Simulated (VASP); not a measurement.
# InO in VASP: further runs

The runs below take InO through single point, with PBE-based global hybrid with 15 % exact exchange, PBE-based global hybrid with 30 % exact exchange.

All numbers are computed with VASP 6.6.1; they aren't measurements. Logs are shortened: lines on timing, memory, paths and dates and some standing lists are left out, and cuts for length are marked.

**1. The cell of the first run**

The cell holds a slab with vacuum, 4 atoms: a = 3.454 Å, b = 3.454 Å, c = 15.877 Å, α = 90.00°, β = 90.00°, γ = 120.00°.

**2. Single point, PBE-based global hybrid with 15 % exact exchange**

Input file POSCAR:

```
InO
1.0
    3.4536140000      0.0000000000      0.0000000000
   -1.7268070000      2.9909170000      0.0000000000
    0.0000000000      0.0000000000     15.8771000000
In O
2 2
Direct
    0.6666666667      0.3333333333      0.5900210000
    0.6666666667      0.3333333333      0.4099790000
    0.0000000000      0.0000000000      0.6398670000
    0.0000000000      0.0000000000      0.3601330000
```

Input file INCAR.step1:

```
SYSTEM = InO
PREC     = Accurate       ! precision mode
ENCUT    = 520            ! plane-wave cutoff, eV
EDIFF    = 1E-5           ! SCF threshold, eV
ISMEAR   = 0              ! smearing method
SIGMA    = 0.01           ! smearing width, eV
LREAL    = .FALSE.        ! projectors in reciprocal space
LASPH    = .TRUE.         ! aspherical terms in the spheres
NELM     = 120            ! most SCF steps
ALGO     = Normal         ! electronic algorithm
ISIF     = 2              ! what is computed and relaxed
LWAVE    = .TRUE.         ! write WAVECAR
LCHARG   = .FALSE.        ! write CHGCAR
NBANDS   = 27             ! bands
GGA      = PE             ! functional
GGA_COMPAT= .FALSE.
```

Input file INCAR.step2:

```
SYSTEM = InO
PREC     = Accurate       ! precision mode
ENCUT    = 520            ! plane-wave cutoff, eV
EDIFF    = 1E-6           ! SCF threshold, eV
ISMEAR   = 0              ! smearing method
SIGMA    = 0.01           ! smearing width, eV
LREAL    = .FALSE.        ! projectors in reciprocal space
LASPH    = .TRUE.         ! aspherical terms in the spheres
NELM     = 120            ! most SCF steps
ALGO     = Normal         ! electronic algorithm
ISIF     = 2              ! what is computed and relaxed
LWAVE    = .FALSE.        ! write WAVECAR
LCHARG   = .FALSE.        ! write CHGCAR
GGA      = PE             ! functional
LHFCALC  = .TRUE.         ! exact exchange
AEXX     = 0.15           ! exact-exchange fraction
PRECFOCK = Normal       
NBANDS   = 27             ! bands
ISTART   = 1            
GGA_COMPAT= .FALSE.
```

Input file KPOINTS:

```
regular mesh
0
G
  4 4 1
  0 0 0
```

Potentials or basis: VASP PAW PBE potentials, release 64 (In_d, O).

Command:

```console
$ cat potpaw_PBE.64/In_d/POTCAR potpaw_PBE.64/O/POTCAR > POTCAR
$ cp INCAR.step1 INCAR
$ mpirun -np 1 vasp_std > vasp.out
$ cp INCAR.step2 INCAR
$ mpirun -np 1 vasp_std > vasp.out
```

OUTCAR:

```text
SYSTEM = InO
   PREC = Accurate
   ENCUT = 520
   EDIFF = 1E-6
   ISMEAR = 0
   LREAL = .FALSE.
   LASPH = .TRUE.
   NELM = 120
   ISIF = 2
   GGA = PE
   LHFCALC = .TRUE.
   AEXX = 0.15
   PRECFOCK = Normal
   ISTART = 1

 ion  position               nearest neighbor table
   1  0.667  0.333  0.590-   3 2.15   3 2.15   3 2.15   2 2.86
   2  0.667  0.333  0.410-   4 2.15   4 2.15   4 2.15   1 2.86
   3  0.000  0.000  0.640-   1 2.15   1 2.15   1 2.15
   4  0.000  0.000  0.360-   2 2.15   2 2.15   2 2.15

  LATTYP: Found a hexagonal cell.
 ALAT       =     3.4536140000
 C/A-ratio  =     4.5972421933

  Lattice vectors:

 A1 = (   3.4536140000,   0.0000000000,   0.0000000000)
 A2 = (  -1.7268070000,   2.9909170000,   0.0000000000)
 A3 = (   0.0000000000,   0.0000000000,  15.8771000000)

Analysis of symmetry for initial positions (statically):
=====================================================================
 Subroutine PRICEL returns:
 Original cell was already a primitive cell.

 Routine SETGRP: Setting up the symmetry group for a
 hexagonal supercell.

 Subroutine GETGRP returns: Found 12 space group operations
 (whereof 12 operations were pure point group operations)
 out of a pool of 24 trial point group operations.

The static configuration has the point symmetry D_3h.

Analysis of symmetry for dynamics (positions and initial velocities):
=====================================================================
 Subroutine PRICEL returns:
 Original cell was already a primitive cell.

 Routine SETGRP: Setting up the symmetry group for a
 hexagonal supercell.

 Subroutine GETGRP returns: Found 12 space group operations
 (whereof 12 operations were pure point group operations)
 out of a pool of 24 trial point group operations.

The dynamic configuration has the point symmetry D_3h.

 Subroutine INISYM returns: Found 12 space group operations
 (whereof 12 operations are pure point group operations),
 and found     1 'primitive' translations

----------------------------------------------------------------------------------------

                                     Primitive cell

  volume of cell :     164.0021

  direct lattice vectors                    reciprocal lattice vectors
     3.453614000  0.000000000  0.000000000     0.289551757  0.167172810  0.000000000
    -1.726807000  2.990917000  0.000000000     0.000000000  0.334345620  0.000000000
     0.000000000  0.000000000 15.877100000     0.000000000  0.000000000  0.062983794

  length of vectors
     3.453614000  3.453613603 15.877100000     0.334345582  0.334345620  0.062983794

  position of ions in fractional coordinates (direct lattice)
     0.666666667  0.333333333  0.590021000
     0.666666667  0.333333333  0.409979000
     0.000000000  0.000000000  0.639867000
     0.000000000  0.000000000  0.360133000

  ion indices of the primitive-cell ions
   primitive index   ion index
                 1           1
                 2           2
                 3           3
                 4           4

----------------------------------------------------------------------------------------

 KPOINTS: regular mesh

Automatic generation of k-mesh.
 Grid dimensions read from file:
 generate k-points for:    4    4    1

 Generating k-lattice:

  Cartesian coordinates                     Fractional coordinates (reciprocal lattice)
     0.072387939  0.041793203  0.000000000     0.250000000  0.000000000  0.000000000
     0.000000000  0.083586405  0.000000000     0.000000000  0.250000000  0.000000000
     0.000000000  0.000000000  0.062983794     0.000000000  0.000000000  1.000000000

  Length of vectors
     0.083586395  0.083586405  0.062983794

  Shift w.r.t. Gamma in fractional coordinates (k-lattice)
     0.000000000  0.000000000  0.000000000

 Subroutine IBZKPT returns following result:
 ===========================================

 Found      4 irreducible k-points:

 Following reciprocal coordinates:
            Coordinates               Weight
  0.000000  0.000000  0.000000      1.000000
  0.250000  0.000000  0.000000      6.000000
  0.500000  0.000000  0.000000      3.000000
  0.250000  0.250000  0.000000      6.000000
   k-points           NKPTS =      4   k-points in BZ     NKDIM =     16   number of bands    NBANDS=     27
   number of dos      NEDOS =    301   number of ions     NIONS =      4
   total plane-waves  NPLWV =  94080
   dimension x,y,z NGX =    28 NGY =   28 NGZ =  120
   dimension x,y,z NGXF=    56 NGYF=   56 NGZF=  240
   ions per type =               2   2
   NGX,Y,Z   is equivalent  to a cutoff of  13.48, 13.48, 12.56 a.u.
   NGXF,Y,Z  is equivalent  to a cutoff of  26.96, 26.96, 25.13 a.u.
 SYSTEM =  InO
   PREC   = accura    normal or accurate (medium, high low for compatibility)
   ISTART =      1    job   : 0-new  1-cont  2-samecut
   ICHARG =      0    charge: 1-file 2-atom 10-const
   ISPIN  =      1    spin polarized calculation?
   LNONCOLLINEAR =      F non collinear calculations
   LSORBIT =      F    spin-orbit coupling
   LASPH  =      T    aspherical Exc in radial PAW
   ENCUT  =  520.0 eV  38.22 Ry    6.18 a.u.   6.42  6.42 29.52*2*pi/ulx,y,z
   NELM   =    120;   NELMIN=  2; NELMDL=  0     # of ELM steps
   EDIFF  = 0.1E-05   stopping-criterion for ELM
   LREAL  =      F    real-space projection
   EDIFFG = 0.1E-04   stopping-criterion for IOM
   NSW    =      0    number of steps for IOM
   IBRION =     -1    ionic relax: 0-MD 1-quasi-New 2-CG
   NFREE  =      0    steps in history (QN), initial steepest desc. (CG)
   ISIF   =      2    stress and relaxation
   ISYM   =      3    0-nonsym 1-usesym 2-fastsym
   POTIM  = 0.5000    time-step for ionic-motion
   TEBEG  =    0.0;   TEEND  =   0.0 temperature during run
   PSTRESS=    0.0 pullay stress
   NELECT =      38.0000    total number of electrons
   NUPDOWN=      -1.0000    fix difference up-down
   EMIN   =  10.00;   EMAX   =-10.00  energy-range for DOS
   EFERMI =   0.00;   METHOD = LEGACY
   ISMEAR =     0;   SIGMA  =   0.01  broadening in eV -4-tet -1-fermi 0-gaus
   EFERMI_NEDOS =   21; number of points for ismear=-14 and -15
   IALGO  =     38    algorithm
   IMIX   =      1    mixing-type and parameters
     AMIX     =   0.40;   BMIX     =  1.00
     AMIX_MAG =   1.60;   BMIX_MAG =  1.00
  volume/ion in A,a.u.               =      41.00       276.69
  Fermi-wavevector in a.u.,A,eV,Ry     =   1.005510  1.900138 13.756166  1.011050
  Thomas-Fermi vector in A             =   2.138194
   LORBIT       =      0    0 simple, 1 ext, 2 COOP (PROOUT), +10 PAW based schemes
   GGA     = PE    functional components
   LHFCALC =     T    Hartree Fock is set to
   PRECFOCK=normal    Normal, Fast or Accurate (Low or Medium for compatibility)
   ENCUT4O =  -1.0   cutoff for four orbital integrals eV
   NKREDX  =     1    reduce k-point grid by
   NKREDY  =     1    reduce k-point grid by
   NKREDZ  =     1    reduce k-point grid by
   AEXX    =    0.1500 exact exchange contribution
   HFSCREEN=    0.0000 screening length (either q_TF or 0.3 A-1)
   HFSCREENC=   0.0000 screening length for correlation (either q_TF or 0.3 A-1)
   ENCUTFOCK=  -1.0 apply spherical cutoff to Coloumb kernel
   IVDW    =     0    specifies the selected vdW correction
   LEPSILON=     F    determine dielectric tensor
   LRPA    =     F    only Hartree local field effects (RPA)
 non-spin polarized calculation
 Gauss-broadening in eV      SIGMA  =   0.01
  energy-cutoff  :      520.00
  volume of cell :      164.00
 maximum number of plane-waves:      4451
 NGX is ok and might be reduce to    28

 number of electron      37.9999988 magnetization

 Free energy of the ion-electron system (eV)
  ---------------------------------------------------
  ext. energy  EPLUGINS =         0.00000000
  ---------------------------------------------------
  free energy    TOTEN  =       -23.35335452 eV

  energy without entropy =      -23.35335452  energy(sigma->0) =      -23.35335452

 E-fermi :  -2.2626     XC(G=0):  -4.1664

 val. band max:       -2.3372825052   @ k =   0.2500   0.2500   0.0000
 cond. band min:      -0.9507895087   @ k =   0.0000   0.0000   0.0000
 fundamental gap:      1.3864929965
 Fermi energy:        -2.2625909884

 k-point     1 :       0.0000    0.0000    0.0000
  band No.  band energies     occupation
      1     -21.0861      2.00000
      2     -21.0658      2.00000
      3     -16.7557      2.00000
      4     -16.7557      2.00000
      5     -16.7102      2.00000
      6     -16.7102      2.00000
[... 19 lines left out ...]
     26       8.3800      0.00000
     27       8.3800      0.00000

 k-point     2 :       0.2500    0.0000    0.0000
  band No.  band energies     occupation
      1     -21.0180      2.00000
      2     -21.0045      2.00000
      3     -16.7843      2.00000
      4     -16.6513      2.00000
      5     -16.5735      2.00000
      6     -16.5703      2.00000
[... 19 lines left out ...]
     26       7.6555      0.00000
     27       7.7516      0.00000

 k-point     3 :       0.5000    0.0000    0.0000
  band No.  band energies     occupation
      1     -20.9718      2.00000
      2     -20.9619      2.00000
      3     -16.7556      2.00000
      4     -16.6227      2.00000
      5     -16.6022      2.00000
      6     -16.5213      2.00000
[... 19 lines left out ...]
     26       7.7235      0.00000
     27       8.6008      0.00000

 k-point     4 :       0.2500    0.2500    0.0000
  band No.  band energies     occupation
      1     -20.9693      2.00000
      2     -20.9602      2.00000
      3     -16.7315      2.00000
      4     -16.6790      2.00000
      5     -16.5782      2.00000
      6     -16.5146      2.00000
[... 19 lines left out ...]
     26       7.8889      0.00000
     27       9.0035      0.00000

------------------------ aborting loop because EDIFF is reached ----------------------------------------

  FORCE on cell =-STRESS in cart. coord.  units (eV):
  Direction    XX          YY          ZZ          XY          YZ          ZX
  --------------------------------------------------------------------------------------
  -------------------------------------------------------------------------------------
  Total       -1.5216201     -1.5216197     -1.0250818      0.0000000     -0.0000000      0.0000000
  in kB      -14.8650884    -14.8650838    -10.0142810      0.0000000     -0.0000000      0.0000000
  external PRESSURE =     -13.2481511 kB  Pullay stress =       0.0000000 kB

 VOLUME and BASIS-vectors are now :
 -----------------------------------------------------------------------------
  energy-cutoff  :      520.00
  volume of cell :      164.00
      direct lattice vectors                 reciprocal lattice vectors
     3.453614000  0.000000000  0.000000000     0.289551757  0.167172810  0.000000000
    -1.726807000  2.990917000  0.000000000     0.000000000  0.334345620  0.000000000
     0.000000000  0.000000000 15.877100000     0.000000000  0.000000000  0.062983794

 POSITION                                       TOTAL-FORCE (eV/Angst)
 -----------------------------------------------------------------------------------
      1.72681      0.99697      9.36782         0.000000     -0.000000      0.213352
      1.72681      0.99697      6.50928        -0.000000      0.000000     -0.213352
      0.00000      0.00000     10.15923        -0.000000      0.000000     -0.323809
      0.00000      0.00000      5.71787         0.000000      0.000000      0.323809
 -----------------------------------------------------------------------------------
    total drift:                               -0.000006      0.000022     -0.000026

  FREE ENERGIE OF THE ION-ELECTRON SYSTEM (eV)
  ---------------------------------------------------
  free  energy   TOTEN  =       -23.3533545156 eV

  energy  without entropy=      -23.3533545156  energy(sigma->0) =      -23.35335452
```

Run time: 10 min. Hardware: 1 thread of Oxide Virtual Turin-like, shared host; peak memory 0.28 GiB.

What came out:

| Property | Result |
| --- | --- |
| Free energy | -23.3534 eV |
| Largest force | 0.324 eV/Å |
| Band gap on the k mesh | 1.39 eV (least direct gap 2.12 eV) |

Forces in eV/Å, atoms in the order of the input:
```
In   0.000  0.000  0.213
In   0.000  0.000 -0.213
O    0.000  0.000 -0.324
O    0.000  0.000  0.324
```

Caveat: the k points lie up to 0.53 Å⁻¹ apart; there is no dipole correction, which matters where the two faces differ; the PAW data sets were made with another functional, which shifts forces and pressure a little; spin-orbit coupling is left out, which moves the levels of the heavy elements.

**3. Single point, PBE-based global hybrid with 30 % exact exchange**

POSCAR is that of step 2.

Input file INCAR.step1:

```
SYSTEM = InO
ALGO     = Normal         ! electronic algorithm
EDIFF    = 1E-5           ! SCF threshold, eV
ENCUT    = 520            ! plane-wave cutoff, eV
GGA      = PE             ! functional
GGA_COMPAT= .False.      
ISIF     = 2              ! what is computed and relaxed
ISMEAR   = 0              ! smearing method
LASPH    = .True.         ! aspherical terms in the spheres
LREAL    = .False.        ! projectors in reciprocal space
LWAVE    = .True.         ! write WAVECAR
NBANDS   = 27             ! bands
NELM     = 120            ! most SCF steps
PREC     = Accurate       ! precision mode
SIGMA    = 0.01           ! smearing width, eV
```

Input file INCAR.step2:

```
SYSTEM = InO
AEXX     = 0.3            ! exact-exchange fraction
ALGO     = Normal         ! electronic algorithm
EDIFF    = 1E-6           ! SCF threshold, eV
ENCUT    = 520            ! plane-wave cutoff, eV
GGA      = PE             ! functional
GGA_COMPAT= .False.      
ISIF     = 2              ! what is computed and relaxed
ISMEAR   = 0              ! smearing method
ISTART   = 1            
LASPH    = .True.         ! aspherical terms in the spheres
LCHARG   = .True.         ! write CHGCAR
LELF     = .True.         ! ELF
LHFCALC  = .True.         ! exact exchange
LREAL    = .False.        ! projectors in reciprocal space
LVHAR    = .True.       
LWAVE    = .False.        ! write WAVECAR
NBANDS   = 27             ! bands
NELM     = 120            ! most SCF steps
PREC     = Accurate       ! precision mode
PRECFOCK = Normal       
SIGMA    = 0.01           ! smearing width, eV
```

Input file KPOINTS:

```
k-points
0
Gamma
  4 4 1
  0 0 0
```

Potentials or basis: VASP PAW PBE potentials, release 64 (In_d, O).

Command:

```console
$ cat potpaw_PBE.64/In_d/POTCAR potpaw_PBE.64/O/POTCAR > POTCAR
$ cp INCAR.step1 INCAR
$ mpirun -np 1 vasp_std > vasp.out
$ cp INCAR.step2 INCAR
$ mpirun -np 1 vasp_std > vasp.out
```

It took 19 min on 1 thread of Oxide Virtual Turin-like, shared host; peak memory 0.27 GiB.

It converged, with:

```
Free energy            : -27.4254 eV
Largest force          : 0.641 eV/Å
Band gap on the k mesh : 2.38 eV (least direct gap 3.25 eV)
```

Forces on the atoms (eV/Å):
```
In   0.000  0.000  0.435
In   0.000  0.000 -0.435
O    0.000  0.000 -0.641
O    0.000  0.000  0.641
```

Levels at points of the mesh, in eV from the valence-band top:
| k point | band 16 | band 17 | band 18 | band 19 | band 20 | band 21 | band 22 | band 23 |
| --- | --- | --- | --- | --- | --- | --- | --- | --- |
| (0.00, 0.00, 0.00) | -2.09 | -2.05 | -2.05 | -0.87 | 2.38 | 5.48 | 7.94 | 8.23 |
| (0.50, 0.00, 0.00) | -3.06 | -2.96 | -2.58 | -0.11 | 4.19 | 6.66 | 7.76 | 9.47 |

Caveat: the k points lie up to 0.53 Å⁻¹ apart; there is no dipole correction, which matters where the two faces differ; the PAW data sets were made with another functional, which shifts forces and pressure a little; spin-orbit coupling is left out, which moves the levels of the heavy elements.
